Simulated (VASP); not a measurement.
# WS2 in VASP: single point with PBEsol+D4

Aim: the single point of WS2 with PBEsol+D4.

Program: VASP 6.6.1. These are calculated values, not measurements. Logs are shortened: lines on timing, memory, paths and dates and some standing lists are left out, and cuts for length are marked.

**1. The cell of the first run**

The cell holds a slab with vacuum, 3 atoms: a = 3.131 Å, b = 3.131 Å, c = 33.015 Å, α = 90.00°, β = 90.00°, γ = 120.00°.

**2. Single point, PBEsol+D4**

The input, INCAR:

```
SYSTEM = WS2
PREC = Accurate
ENCUT = 400
EDIFF = 1E-6
ISMEAR = 0
SIGMA = 0.04
LREAL = .False.
LASPH = .True.
NELM = 120
ALGO = Normal
ISIF = 2
LWAVE = .False.
LCHARG = .True.
LDIPOL = .True.
IDIPOL = 3
DIPOL = 0.5 0.5 0.585
GGA = PS
IVDW = 13
LELF = .True.
LVHAR = .True.
LVACPOTAV = .True.
NBANDS = 20
GGA_COMPAT = .False.
NELMDL = -8
```

The input, KPOINTS:

```
Automatic mesh
0
Gamma
  12 12 1
  0 0 0
```

The input, POSCAR:

```
WS2
1.0
    3.1307379585      0.0000000000      0.0000000000
   -1.5653689793      2.7112986047      0.0000000000
    0.0000000000      0.0000000000     33.0152403943
S W
2 1
Direct
    0.3333333333      0.6666666667      0.5349596493
    0.3333333333      0.6666666667      0.6330568003
    0.6666666667      0.3333333333      0.5860354121
```

Potentials or basis: VASP PAW PBE potentials, release 64 (S, W_sv).

Command:

```console
$ cat potpaw_PBE.64/S/POTCAR potpaw_PBE.64/W_sv/POTCAR > POTCAR
$ mpirun -np 1 vasp_std > vasp.out
```

OUTCAR:

```text
SYSTEM = WS2
   PREC = Accurate
   ENCUT = 400
   EDIFF = 1E-6
   ISMEAR = 0
   LREAL = .False.
   LASPH = .True.
   NELM = 120
   ISIF = 2
   GGA = PS
   IVDW = 13
   NELMDL = -8

 ion  position               nearest neighbor table
   1  0.333  0.667  0.535-   3 2.47   3 2.47   3 2.47
   2  0.333  0.667  0.633-   3 2.38   3 2.38   3 2.38
   3  0.667  0.333  0.586-   2 2.38   2 2.38   2 2.38   1 2.47   1 2.47   1 2.47

  LATTYP: Found a hexagonal cell.
 ALAT       =     3.1307379585
 C/A-ratio  =    10.5455138156

  Lattice vectors:

 A1 = (   3.1307379585,   0.0000000000,   0.0000000000)
 A2 = (  -1.5653689793,   2.7112986047,   0.0000000000)
 A3 = (   0.0000000000,   0.0000000000,  33.0152403943)

Analysis of symmetry for initial positions (statically):
=====================================================================
 Subroutine PRICEL returns:
 Original cell was already a primitive cell.

 Routine SETGRP: Setting up the symmetry group for a
 hexagonal supercell.

 Subroutine GETGRP returns: Found  6 space group operations
 (whereof  6 operations were pure point group operations)
 out of a pool of 24 trial point group operations.

The static configuration has the point symmetry C_3v.

Analysis of symmetry for dynamics (positions and initial velocities):
=====================================================================
 Subroutine PRICEL returns:
 Original cell was already a primitive cell.

 Routine SETGRP: Setting up the symmetry group for a
 hexagonal supercell.

 Subroutine GETGRP returns: Found  6 space group operations
 (whereof  6 operations were pure point group operations)
 out of a pool of 24 trial point group operations.

The dynamic configuration has the point symmetry C_3v.

 Subroutine INISYM returns: Found  6 space group operations
 (whereof  6 operations are pure point group operations),
 and found     1 'primitive' translations

----------------------------------------------------------------------------------------

                                     Primitive cell

  volume of cell :     280.2454

  direct lattice vectors                    reciprocal lattice vectors
     3.130737959  0.000000000  0.000000000     0.319413510  0.184413476  0.000000000
    -1.565368979  2.711298605  0.000000000     0.000000000  0.368826952  0.000000000
     0.000000000  0.000000000 33.015240394     0.000000000  0.000000000  0.030289042

  length of vectors
     3.130737959  3.130737959 33.015240394     0.368826952  0.368826952  0.030289042

  position of ions in fractional coordinates (direct lattice)
     0.333333333  0.666666667  0.534959649
     0.333333333  0.666666667  0.633056800
     0.666666667  0.333333333  0.586035412

  ion indices of the primitive-cell ions
   primitive index   ion index
                 1           1
                 2           2
                 3           3

----------------------------------------------------------------------------------------

 KPOINTS: Automatic mesh

Automatic generation of k-mesh.
 Grid dimensions read from file:
 generate k-points for:   12   12    1

 Generating k-lattice:

  Cartesian coordinates                     Fractional coordinates (reciprocal lattice)
     0.026617792  0.015367790  0.000000000     0.083333333  0.000000000  0.000000000
     0.000000000  0.030735579  0.000000000     0.000000000  0.083333333  0.000000000
     0.000000000  0.000000000  0.030289042     0.000000000  0.000000000  1.000000000

  Length of vectors
     0.030735579  0.030735579  0.030289042

  Shift w.r.t. Gamma in fractional coordinates (k-lattice)
     0.000000000  0.000000000  0.000000000

 Subroutine IBZKPT returns following result:
 ===========================================

 Found     19 irreducible k-points:

 Following reciprocal coordinates:
            Coordinates               Weight
  0.000000  0.000000  0.000000      1.000000
  0.083333  0.000000  0.000000      6.000000
  0.166667  0.000000  0.000000      6.000000
  0.250000  0.000000  0.000000      6.000000
  0.333333  0.000000  0.000000      6.000000
  0.416667 -0.000000  0.000000      6.000000
[... 11 lines left out ...]
  0.333333  0.250000  0.000000     12.000000
  0.333333  0.333333  0.000000      2.000000
   k-points           NKPTS =     19   k-points in BZ     NKDIM =     19   number of bands    NBANDS=     20
   number of dos      NEDOS =    301   number of ions     NIONS =      3
   total plane-waves  NPLWV =  86400
   dimension x,y,z NGX =    20 NGY =   20 NGZ =  216
   dimension x,y,z NGXF=    40 NGYF=   40 NGZF=  432
   ions per type =               2   1
   NGX,Y,Z   is equivalent  to a cutoff of  10.62, 10.62, 10.88 a.u.
   NGXF,Y,Z  is equivalent  to a cutoff of  21.24, 21.24, 21.75 a.u.
 SYSTEM =  WS2
   PREC   = accura    normal or accurate (medium, high low for compatibility)
   ISTART =      0    job   : 0-new  1-cont  2-samecut
   ICHARG =      2    charge: 1-file 2-atom 10-const
   ISPIN  =      1    spin polarized calculation?
   LNONCOLLINEAR =      F non collinear calculations
   LSORBIT =      F    spin-orbit coupling
   LASPH  =      T    aspherical Exc in radial PAW
   ENCUT  =  400.0 eV  29.40 Ry    5.42 a.u.   5.11  5.11 53.84*2*pi/ulx,y,z
   NELM   =    120;   NELMIN=  2; NELMDL= -8     # of ELM steps
   EDIFF  = 0.1E-05   stopping-criterion for ELM
   LREAL  =      F    real-space projection
   EDIFFG = 0.1E-04   stopping-criterion for IOM
   NSW    =      0    number of steps for IOM
   IBRION =     -1    ionic relax: 0-MD 1-quasi-New 2-CG
   NFREE  =      0    steps in history (QN), initial steepest desc. (CG)
   ISIF   =      2    stress and relaxation
   ISYM   =      2    0-nonsym 1-usesym 2-fastsym
   POTIM  = 0.5000    time-step for ionic-motion
   TEBEG  =    0.0;   TEEND  =   0.0 temperature during run
   PSTRESS=    0.0 pullay stress
   NELECT =      26.0000    total number of electrons
   NUPDOWN=      -1.0000    fix difference up-down
   EMIN   =  10.00;   EMAX   =-10.00  energy-range for DOS
   EFERMI =   0.00;   METHOD = LEGACY
   ISMEAR =     0;   SIGMA  =   0.04  broadening in eV -4-tet -1-fermi 0-gaus
   EFERMI_NEDOS =   21; number of points for ismear=-14 and -15
   IALGO  =     38    algorithm
   IMIX   =      4    mixing-type and parameters
     AMIX     =   0.40;   BMIX     =  1.00
     AMIX_MAG =   1.60;   BMIX_MAG =  1.00
  volume/ion in A,a.u.               =      93.42       630.40
  Fermi-wavevector in a.u.,A,eV,Ry     =   0.741116  1.400507  7.473048  0.549254
  Thomas-Fermi vector in A             =   1.835681
   LORBIT       =      0    0 simple, 1 ext, 2 COOP (PROOUT), +10 PAW based schemes
   GGA     = PS    functional components
   LHFCALC =     F    Hartree Fock is set to
   AEXX    =    0.0000 exact exchange contribution
   IVDW    =    13    specifies the selected vdW correction
   LEPSILON=     F    determine dielectric tensor
   LRPA    =     F    only Hartree local field effects (RPA)
 non-spin polarized calculation
 Gauss-broadening in eV      SIGMA  =   0.04
  energy-cutoff  :      400.00
  volume of cell :      280.25
 maximum number of plane-waves:      5131
   NGX = 11   NGY = 11   NGZ =107

 dipolmoment           0.000000      0.000000     -0.003319 electrons x Angstroem

 number of electron      26.0000002 magnetization

 dipolmoment           0.000000      0.000000      0.002403 electrons x Angstroem

 Free energy of the ion-electron system (eV)
  ---------------------------------------------------
  ext. energy  EPLUGINS =         0.00000000
  ---------------------------------------------------
  free energy    TOTEN  =       -25.13518718 eV

  energy without entropy =      -25.13518718  energy(sigma->0) =      -25.13518718

 E-fermi :  -2.8820     XC(G=0):  -2.4213

 val. band max:       -3.2900906179   @ k =   0.3333   0.3333   0.0000
 cond. band min:      -1.5094834376   @ k =   0.1667   0.1667   0.0000
 fundamental gap:      1.7806071803
 Fermi energy:        -2.8820186995

 k-point     1 :       0.0000    0.0000    0.0000
  band No.  band energies     occupation
      1     -77.2375      2.00000
      2     -41.5062      2.00000
      3     -41.2839      2.00000
      4     -41.2839      2.00000
      5     -18.0687      2.00000
      6     -16.5395      2.00000
[... 12 lines left out ...]
     19       2.0591      0.00000
     20       2.3448      0.00000

 k-point     2 :       0.0833    0.0000    0.0000
  band No.  band energies     occupation
      1     -77.2361      2.00000
      2     -41.5014      2.00000
      3     -41.3106      2.00000
      4     -41.2901      2.00000
      5     -17.9485      2.00000
      6     -16.4875      2.00000
[... 12 lines left out ...]
     19       2.2073      0.00000
     20       2.5225      0.00000

 k-point     3 :       0.1667    0.0000    0.0000
  band No.  band energies     occupation
      1     -77.2323      2.00000
      2     -41.4885      2.00000
      3     -41.3831      2.00000
      4     -41.3070      2.00000
      5     -17.6057      2.00000
      6     -16.3389      2.00000
[... 12 lines left out ...]
     19       2.6273      0.00000
     20       2.9599      0.00000

 k-point     4 :       0.2500    0.0000    0.0000
  band No.  band energies     occupation
      1     -77.2270      2.00000
      2     -41.4821      2.00000
      3     -41.4693      2.00000
      4     -41.3300      2.00000
      5     -17.0949      2.00000
      6     -16.1158      2.00000
[... 314 lines left out ...]
 k-point    18 :       0.3333    0.2500    0.0000
  band No.  band energies     occupation
      1     -77.2146      2.00000
      2     -41.6045      2.00000
      3     -41.4894      2.00000
      4     -41.4281      2.00000
      5     -15.6707      2.00000
      6     -15.3098      2.00000
[... 12 lines left out ...]
     19       4.4860      0.00000
     20       5.8530      0.00000

 k-point    19 :       0.3333    0.3333    0.0000
  band No.  band energies     occupation
      1     -77.2138      2.00000
      2     -41.5720      2.00000
      3     -41.5382      2.00000
      4     -41.4257      2.00000
      5     -15.5950      2.00000
      6     -15.2289      2.00000
[... 12 lines left out ...]
     19       3.9504      0.00000
     20       6.0468      0.00000

------------------------ aborting loop because EDIFF is reached ----------------------------------------

 vacuum level on the upper side and lower side of the slab       (xc-potential included)        -0.119        -0.146

  DFT-D4 for vdW energy calculation

  Edisp (eV):   -0.52053

  FORCE on cell =-STRESS in cart. coord.  units (eV):
  Direction    XX          YY          ZZ          XY          YZ          ZX
  --------------------------------------------------------------------------------------
  -------------------------------------------------------------------------------------
  Total      -0.88906    -0.88906    -2.89558     0.00000     0.00000     0.00000
  in kB      -5.08283    -5.08283   -16.55419     0.00000     0.00000     0.00000
  external pressure =       -8.91 kB  Pullay stress =        0.00 kB

 VOLUME and BASIS-vectors are now :
 -----------------------------------------------------------------------------
  energy-cutoff  :      400.00
  volume of cell :      280.25
      direct lattice vectors                 reciprocal lattice vectors
     3.130737959  0.000000000  0.000000000     0.319413510  0.184413476  0.000000000
    -1.565368979  2.711298605  0.000000000     0.000000000  0.368826952  0.000000000
     0.000000000  0.000000000 33.015240394     0.000000000  0.000000000  0.030289042

 POSITION                                       TOTAL-FORCE (eV/Angst)
 -----------------------------------------------------------------------------------
     -0.00000      1.80753     17.66182         0.000000     -0.000000      1.862492
     -0.00000      1.80753     20.90052         0.000000     -0.000000      0.168525
      1.56537      0.90377     19.34810        -0.000000      0.000000     -2.031016
 -----------------------------------------------------------------------------------
    total drift:                               -0.000001      0.000000     -0.000390

  FREE ENERGIE OF THE ION-ELECTRON SYSTEM (eV)
  ---------------------------------------------------
  free  energy   TOTEN  =       -25.6557158807 eV

  energy  without entropy=      -25.6557158807  energy(sigma->0) =      -25.65571588

 vacuum level on the upper side and lower side of the slab         2.381         2.330
```

It took 1.9 min on 1 thread of Intel Xeon (Emerald Rapids), shared host; peak memory 0.29 GiB.

Results:

```yaml
Free_energy: -25.6557 eV
Largest_force: 2.031 eV/Å
Band_gap_on_the_k_mesh: 1.78 eV (least direct gap 2.13 eV)
Dispersion_energy_per_atom: -0.174 eV
Ionisation_potential_of_the_upper_face: 5.67 eV
```

Forces on the atoms (eV/Å):
```
S    0.000  0.000  1.862
S    0.000  0.000  0.169
W    0.000  0.000 -2.031
```

Caveat: the PAW data sets were made with another functional, which shifts forces and pressure a little; spin-orbit coupling is left out, which moves the levels of the heavy elements.
